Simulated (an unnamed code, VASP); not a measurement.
One calculation of Cd3TeO2, two programs

```
Cd Te O
1.0
     6.33897    0.00000    0.00000
    -3.16948    5.48971    0.00000
     0.00000    0.00000    3.46379
Cd Te O
3 1 2
Direct
  0.00000 0.50000 0.50000
  0.50000 0.00000 0.50000
  0.50000 0.50000 0.50000
  0.00000 0.00000 0.00000
  0.66667 0.33333 0.00000
  0.33333 0.66667 0.00000
```

Change from the starting cell: species swapped into the PrB2Ru3 type (P6/mmm, No. 191).

Alike in both runs: task single point; functional PBE; k mesh 3 × 3 × 6; occupations gaussian, width 0.1 eV; no spin polarisation.

|  | VASP | unnamed code |
| --- | --- | --- |
| version | VASP 6.6.1 | unnamed code |
| potentials or method | VASP PAW PBE potentials, release 64 (Cd, Te, O) | scalar-relativistic, plane waves, PAW |
| plane-wave cutoff (eV) | 520 | 420 |
| valence electrons in the cell | 54 | 88 |

|  | VASP | unnamed code | unnamed code less VASP |
| --- | --- | --- | --- |
| gap on the k mesh at the Fermi level (eV) | none | none | - |
| pressure (GPa) | -6.7 | -7.0 | -0.34 |
| traceless stress, the component that is largest in VASP (GPa) | -6.34 | -6.42 | -0.079 |

A gap of «none» marks a metal or a gap that the smearing closes. VASP's potentials hold 54 valence electrons a cell and the unnamed code's 88, so a difference there can come from the potentials and not from the codes.

The k mesh is coarse, so the values compare programs but aren't converged. Neither program's run includes spin-orbit coupling.

How long it took:

|  | VASP | unnamed code |
| --- | --- | --- |
| wall time | not given | 1.8 s |
| run on | 1 core | 1 thread |
| processor | Intel Xeon Platinum 8259CL (Skylake/Cascade Lake) | AMD EPYC 9R45 (Zen 5) |
| launch command | `mpirun -np 1 vasp_std > vasp.out` | `dft run input.yaml --threads 1 --pin off --max-ram 2560MiB --backend cpu --events-out ev --progress --plain --runs-dir out` |

Each run was timed once on a host shared with other jobs, which can slow it. A time includes anything else that the run computed. The unnamed code was a development build. These times show the scale of the cost.
